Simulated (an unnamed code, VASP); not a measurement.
## One calculation of GeSe5, two programs

File INCAR:

```
ALGO = Normal
EDIFF = 1E-7
EDIFFG = -0.01
ENCUT = 600
GGA = PE
IBRION = 2
ISIF = 3
ISMEAR = 0
LASPH = True
LCHARG = False
LREAL = False
LWAVE = False
NELM = 60
NSW = 100
PREC = Accurate
SIGMA = 0.1
```

The input KPOINTS:

```
k-points
0
Gamma
  6 6 6
```

Contents of POSCAR:

```
GeSe5
1.0
    3.6055033761      2.0816383448      3.4708762632
   -3.6055033761      2.0816383448      3.4708762632
    0.0000000000     -4.1632766895      3.4708762632
Ge Se
1 5
Direct
    0.5000000000      0.5000000000      0.5000000000
    0.5000000000      0.0000000000      0.5000000000
    0.5000000000      0.5000000000      0.0000000000
    0.0000000000      0.5000000000      0.5000000000
    0.1813801396      0.1813801396      0.1813801396
    0.8186198604      0.8186198604      0.8186198604
```

Input for the unnamed code:

```yaml
crystal:
  lattice:
    - [3.6055033761, 2.0816383448, 3.4708762632]
    - [-3.6055033761, 2.0816383448, 3.4708762632]
    - [0.0, -4.1632766895, 3.4708762632]
  atoms:
    - { symbol: Ge, position: [0.5, 0.5, 0.5] }
    - { symbol: Se, position: [0.5, 0.0, 0.5] }
    - { symbol: Se, position: [0.5, 0.5, 0.0] }
    - { symbol: Se, position: [0.0, 0.5, 0.5] }
    - { symbol: Se, position: [0.1813801396, 0.1813801396, 0.1813801396] }
    - { symbol: Se, position: [0.8186198604, 0.8186198604, 0.8186198604] }
basis:
  ecutwfc: 420
kpoints:
  mp_grid: { grid: [6, 6, 6] }
hamiltonian:
  xc: pbe
scf:
  occupations: { method: gaussian, width: 0.1 }
output:
  forces: true
  stress: true
  eigenvalues: true
relax:
  adjacent_minimum: "off"
  f_tol: 0.01
  max_steps: 80
  cell: { stress_tol: 0.05 }
```

Alike in both runs: task relaxation of cell and atoms; functional PBE; k mesh 6 × 6 × 6; occupations gaussian, width 0.1 eV; no spin polarisation.

|  | VASP | unnamed code |
| --- | --- | --- |
| version | VASP 6.6.1 | unnamed code |
| potentials or method | VASP PAW PBE potentials, release 64 (Ge_d, Se) | scalar-relativistic, plane waves, PAW |
| plane-wave cutoff (eV) | 600 | 420 |
| valence electrons in the cell | 44 | 94 |

```tsv
	VASP	unnamed code	unnamed code less VASP
gap on the k mesh at the Fermi level, each at its own relaxed structure (eV)	none	none	-
relaxed volume (Å³/atom)	25.34	25.32	-0.023
relaxed length of the cell vector where the two differ most in proportion (Å)	5.372	5.370	-0.0016
```

A gap of «none» marks a metal or a gap that the smearing closes. VASP's potentials hold 44 valence electrons a cell and the unnamed code's 94, so a difference there can come from the potentials and not from the codes.

Time and hardware:

|  | unnamed code | VASP |
| --- | --- | --- |
| wall time | 67 s | not given |
| run on | 1 thread | 1 core |
| processor | Arm Neoverse V2 | Intel Xeon Platinum 8488C (Sapphire Rapids) |
| launch command | `dft run input.yaml --threads 1 --pin off --max-ram 2560MiB --backend cpu --events-out ev --progress --plain --runs-dir out` | `mpirun -np 1 vasp_std > vasp.out` |

Each run was timed once on a shared host, so it is rough. The unnamed code's time covers its whole relaxation, of 4 steps. The unnamed code was a development build.
